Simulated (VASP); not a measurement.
A run of VASP 6.6.1 is set up as follows.

The input POSCAR:

```
TiSi
1.0
    3.7269086717      0.0000000000      0.0000000000
    0.0000000000      1.8050543388      2.1601561008
    0.0000000000     -1.8050543388      2.1601561008
Ti Si
1 1
Direct
    0.0000000000      0.0507841416      0.0507841416
    0.5000000000      0.5507158584      0.5507158584
```

INCAR.step1

```
ALGO     = Normal         # electronic algorithm
EDIFF    = 1E-5           # SCF threshold, eV
ENCUT    = 550            # plane-wave cutoff, eV
GGA      = PE             # functional
GGA_COMPAT= False        
ISMEAR   = 1              # smearing method
LASPH    = True           # aspherical terms in the spheres
LCHARG   = False          # write CHGCAR
LREAL    = False          # projectors in reciprocal space
LWAVE    = True           # write WAVECAR
NBANDS   = 15             # bands
NELM     = 120            # most SCF steps
PREC     = Accurate       # precision mode
SIGMA    = 0.2            # smearing width, eV
```

Contents of INCAR.step2:

```
ALGO     = Normal         # electronic algorithm
BPARAM   = 11.95        
CPARAM   = 0.0093       
EDIFF    = 1E-6           # SCF threshold, eV
ENCUT    = 550            # plane-wave cutoff, eV
GGA_COMPAT= False        
ISIF     = 2              # what is computed and relaxed
ISMEAR   = 1              # smearing method
ISTART   = 1            
IVDW_NL  = 2            
LASPH    = True           # aspherical terms in the spheres
LCHARG   = True           # write CHGCAR
LELF     = True           # ELF
LMIXTAU  = True         
LREAL    = False          # projectors in reciprocal space
LUSE_VDW = True         
LVHAR    = True         
LWAVE    = False          # write WAVECAR
METAGGA  = R2SCAN         # meta-GGA
NBANDS   = 15             # bands
NELM     = 120            # most SCF steps
PREC     = Accurate       # precision mode
SIGMA    = 0.2            # smearing width, eV
```

The input KPOINTS:

```
Automatic mesh
0
Gamma
  4 5 5
  0.5 0 0
```

Potentials or basis: VASP PAW PBE potentials, release 64 (Ti_sv, Si).

Launch:

```console
$ cat potpaw_PBE.64/Ti_sv/POTCAR potpaw_PBE.64/Si/POTCAR > POTCAR
$ cp INCAR.step1 INCAR
$ mpirun -np 1 vasp_std > vasp.out
$ cp INCAR.step2 INCAR
$ mpirun -np 1 vasp_std > vasp.out
```

Problem. Estimate the band gap on the k mesh.

Solution. Zero (bands 8 and 9 overlap by 0.92 eV).

Problem. What does it give for the pressure?

Solution. 0.4 GPa.

Stress tensor (GPa, compression positive):
```
0.36 0.00 0.00
0.00 0.37 0.00
0.00 0.00 0.60
```

Caveat: the k points lie up to 0.45 Å⁻¹ apart, too coarse for converged energies and pressures of a metal; the PAW data sets were made with another functional, which shifts forces and pressure a little.

The VASP run behind this (2 atoms in its input) took 67 s on one MPI rank of Intel Xeon (Emerald Rapids). The host was shared, so the time is rough.
